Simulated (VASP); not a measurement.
Runs of VASP 6.6.1 on ZnO. The structure is that of space group P-6m2 (No. 187), or close to it. The cells are those of the table. 

| cell | gap on the mesh (eV) |
| --- | --- |
| a = 3.199, b = 3.199, c = 28.000 Å, angles 90.0, 90.0, 120.0°, 2 atoms | 1.66 |
| a = 3.114, b = 3.114, c = 28.000 Å, angles 90.0, 90.0, 120.0°, 2 atoms | (a) |
| a = 3.367, b = 3.367, c = 28.000 Å, angles 90.0, 90.0, 120.0°, 2 atoms | 1.62 |
| a = 3.409, b = 3.409, c = 28.000 Å, angles 90.0, 90.0, 120.0°, 2 atoms | 1.58 |

Alike in all rows: task single point; level PBE; potentials or basis VASP PAW PBE potentials, release 64 (Zn, O); no spin polarisation; k mesh 9 × 9 × 1; cutoff (eV) 520; smearing gaussian 0.02 eV.

Question: Estimate the missing entries.

Answer: (a) 1.61.

Cost: 4 timed runs behind this (PBE single point; inputs of 2 atoms) took 73 s to 1.9 min of wall time each, on one MPI rank of Intel Xeon (Emerald Rapids) or Intel Xeon 8481C. The hosts were shared, so the times are rough.
